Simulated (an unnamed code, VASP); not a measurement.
Nb3Sn in VASP and in the unnamed code

```
Nb Sn
1.0
     5.22109    0.00000    0.00000
     0.00000    5.22109    0.00000
     0.00000    0.00000    5.22109
Nb Sn
6 2
Direct
  0.25000 0.00000 0.50000
  0.50000 0.75000 0.00000
  0.75000 0.00000 0.50000
  0.50000 0.25000 0.00000
  0.00000 0.50000 0.75000
  0.00000 0.50000 0.25000
  0.00000 0.00000 0.00000
  0.50000 0.50000 0.50000
```

Alike in both runs: functional LDA; k mesh 6 × 6 × 6; occupations fermi-dirac, width 0.1 eV; no spin polarisation.

The unnamed code relaxed the structure, and its values are those at the end. VASP's run is a single point on that final structure, the one shown.

```csv
,VASP,unnamed code
version,VASP 6.6.1,unnamed code
potentials or method,"VASP PAW LDA potentials, release 64 (Nb_sv, Sn_d), cutoff 520 eV",PAW plane waves
valence electrons in the cell,106,106
```

```tsv
	VASP	unnamed code	unnamed code less VASP
gap on the k mesh at the Fermi level (eV)	none	none	-
pressure (GPa)	0.0	0.0	-0.07
```

LDA's correlation is that of Perdew and Zunger in VASP and of Perdew and Wang (1992) in the unnamed code. A gap of «none» marks a metal or a gap that the smearing closes.

Cost of the runs:

- unnamed code: 25 s of wall time on 2 threads of an Arm Neoverse V2, started by `dft run input.yaml --threads 2 --pin off --max-ram 5632MiB --backend cpu --events-out ev --progress --plain --runs-dir out`.

Each time is that of a single run on a host shared with other jobs, which can slow it. The unnamed code's time covers its whole relaxation, of 5 steps. The unnamed code was a development build.
